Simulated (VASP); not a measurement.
**Al3FeCo2: relaxation of shape and atoms at fixed volume with PBE**

The system is Al3FeCo2.

```
CELL_PARAMETERS angstrom
3.91409 0.00000 0.00000
-1.95704 3.38970 0.00000
0.00000 0.00000 4.79101
ATOMIC_POSITIONS crystal
Al 0.00000 0.00000 0.00000
Al 0.66667 0.33333 0.33436
Al 0.33333 0.66667 0.66564
Fe 0.00000 0.00000 0.50000
Co 0.33333 0.66667 0.16531
Co 0.66667 0.33333 0.83469
```

| Property | Result |
| --- | --- |
| Program | VASP 6.6.1 |
| Task | relaxation of shape and atoms at fixed volume |
| Functional | PBE |
| Potentials or basis | VASP PAW PBE potentials, release 64 (Al, Fe, Co) |
| Cutoff | 600 eV |
| k mesh | 12 × 12 × 8 |
| Occupations | gaussian, width 0.1 eV |
| Spin | no spin polarisation |
| Dipole correction | no |
| Further INCAR settings | ALGO = Fast; EDIFF = 1e-06; IBRION = 2; EDIFFG = -0.01; NSW = 50; ISIF = 4 |

```yaml
Energy_gained_by_relaxing: 0.0 meV/atom
Ionic_steps: 2
Pressure_after_relaxing: 20.7 GPa
Largest_force_after_relaxing: 0.005 eV/Å
Band_gap_on_the_k_mesh: zero (an odd number of electrons rules out a gap without spin polarisation)
```

Forces on the atoms (eV/Å):
```
Al   0.000  0.000  0.000
Al   0.000  0.000  0.005
Al   0.000  0.000 -0.005
Fe   0.000  0.000  0.000
Co   0.000  0.000  0.003
Co   0.000  0.000 -0.003
```

Final structure:
```
Al Fe Co
1.0
     3.91406    0.00000    0.00000
    -1.95703    3.38967    0.00000
     0.00000    0.00000    4.79108
Al Fe Co
3 1 2
Direct
  0.00000 0.00000 0.00000
  0.66667 0.33333 0.33430
  0.33333 0.66667 0.66570
  0.00000 0.00000 0.50000
  0.33333 0.66667 0.16508
  0.66667 0.33333 0.83492
```

Levels at points of the mesh, in eV from the Fermi level:
```tsv
k point	band 14	band 15	band 16	band 17	band 18	band 19	band 20	band 21
(0.00, 0.00, 0.00)	-0.64	-0.64	-0.24	-0.24	-0.18	3.43	3.43	3.67
(0.50, 0.00, 0.00)	-1.26	-0.98	-0.92	-0.71	-0.55	0.49	1.76	2.16
(0.00, 0.00, 0.50)	-0.64	-0.64	0.51	0.51	2.95	2.95	2.97	4.48
(0.50, 0.00, 0.50)	-1.17	-1.08	-0.73	-0.58	-0.13	0.98	1.85	2.22
```

Run time: 7.5 min on 1 thread of Intel Xeon 8259CL, with other jobs on the host, peak memory 0.39 GiB.

Caveat: the run has no spin polarisation. Spin polarisation is off, so any magnetic state and its effect on volume and gap are missing.
